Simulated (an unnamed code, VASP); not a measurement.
**YN: VASP beside the unnamed code**

```
Y N
1.0
     0.00000    2.64799    2.64799
     2.64799    0.00000    2.64799
     2.64799    2.64799    0.00000
Y N
1 1
Direct
  0.00000 0.00000 0.00000
  0.75000 0.75000 0.75000
```

Alike in both runs: task single point; functional PBE; k mesh 6 × 6 × 6; occupations gaussian, width 0.1 eV; no spin polarisation.

|  | VASP | unnamed code |
| --- | --- | --- |
| version | VASP 6.6.1 | unnamed code |
| potentials or method | VASP PAW PBE potentials, release 64 (Y_sv, N), cutoff 600 eV | scalar-relativistic, plane waves, PAW |
| valence electrons in the cell | 16 | 16 |

The unnamed code gave:

```
gap on the k mesh at the Fermi level (eV) : 2.04
least direct gap on the mesh (eV)         : 2.23
pressure (GPa)                            : -1.1
```

Question: Estimate VASP's values.

Answer: gap on the k mesh at the Fermi level (eV): 2.03; least direct gap on the mesh (eV): 2.23; pressure (GPa): -1.3.

Time and hardware:

- unnamed code: 2 s of wall time on 1 thread (processor not recorded), started by `dft run input.yaml --threads 1 --pin off --max-ram 1331MiB --backend cpu --events-out ev --progress --plain --runs-dir out`.

Each time is that of a single run on a host shared with other jobs, which can slow it. A time includes anything else that the run computed. The unnamed code was a development build.
